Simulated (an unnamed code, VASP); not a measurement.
Two plane-wave programs on Zr

```
Zr
1.0
    -1.76649    1.76649    1.76649
     1.76649   -1.76649    1.76649
     1.76649    1.76649   -1.76649
Zr
1
Direct
  0.00000 0.00000 0.00000
```

Alike in both runs: task single point; functional PBE; k mesh 16 × 16 × 16; occupations gaussian, width 0.1 eV; no spin polarisation.

|  | VASP | unnamed code |
| --- | --- | --- |
| version | VASP 6.6.1 | unnamed code |
| potentials or method | VASP PAW PBE potentials, release 64 (Zr_sv) | scalar-relativistic, plane waves, PAW |
| plane-wave cutoff (eV) | 500 | 420 |
| valence electrons in the cell | 12 | 12 |

The unnamed code gave:

| Quantity | Value |
| --- | --- |
| gap on the k mesh at the Fermi level (eV) | none |
| pressure (GPa) | 3.2 |

**Question.** Which values does VASP return?

**Answer.** gap on the k mesh at the Fermi level (eV): none; pressure (GPa): 3.3.

A gap of «none» marks a metal or a gap that the smearing closes.

Cost of the runs:

|  | VASP | unnamed code |
| --- | --- | --- |
| wall time | not given | 1.5 s |
| run on | 1 core | 1 thread |
| processor | Intel Xeon 8259CL | not recorded |
| launch command | `mpirun -np 1 vasp_std > vasp.out` | `dft run input.yaml --threads 1 --pin off --max-ram 1331MiB --backend cpu --events-out ev --progress --plain --runs-dir out` |

Each run was timed once on a shared host, so it is rough. A time includes anything else that the run computed. The unnamed code was a development build. These times show the scale of the cost.
